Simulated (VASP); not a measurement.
Here is a VASP 6.6.1 calculation.

Contents of INCAR:

```
SYSTEM = Sn
PREC     = Accurate       ! precision mode
ENCUT    = 520            ! plane-wave cutoff, eV
EDIFF    = 1E-6           ! SCF threshold, eV
ISMEAR   = -1             ! smearing method
SIGMA    = 0.1            ! smearing width, eV
LREAL    = .FALSE.        ! projectors in reciprocal space
LASPH    = .TRUE.         ! aspherical terms in the spheres
NELM     = 80             ! most SCF steps
ALGO     = Normal         ! electronic algorithm
ISIF     = 2              ! what is computed and relaxed
LWAVE    = .FALSE.        ! write WAVECAR
LCHARG   = .TRUE.         ! write CHGCAR
GGA      = RP             ! functional
LELF     = .TRUE.         ! ELF
LVHAR    = .TRUE.       
NBANDS   = 36             ! bands
```

KPOINTS

```
regular mesh
0
G
  12 12 4
  0 0 0
```

The input POSCAR:

```
Sn
1.0
    3.4241921244      0.0000000000      0.0000000000
   -1.7120960622      2.9654373671      0.0000000000
    0.0000000000      0.0000000000     11.3027229530
Sn
4
Direct
    0.0000000000      0.0000000000      1.0000000000
    0.0000000000      0.0000000000      0.5000000000
    0.3333333333      0.6666666667      0.2500000000
    0.6666666667      0.3333333333      0.7500000000
```

Potentials or basis: VASP PAW PBE potentials, release 64 (Sn_d).

Launch:

```console
$ cat potpaw_PBE.64/Sn_d/POTCAR > POTCAR
$ mpirun -np 1 vasp_std > vasp.out
```

(1) Predict the band gap on the k mesh.

(2) What does it give for the pressure?

## Answers

(1) zero (bands 28 and 29 overlap by 8.00 eV).

(2) 0.2 GPa.

Caveat: the PAW data sets were made with another functional, which shifts forces and pressure a little; spin-orbit coupling is left out, which moves the levels of the heavy elements.

The RPBE single point behind this (4 atoms in its input) took 2.1 min of wall time on one MPI rank of AMD EPYC 9R45 (Zen 5). The host was shared with other jobs, which can slow a run.
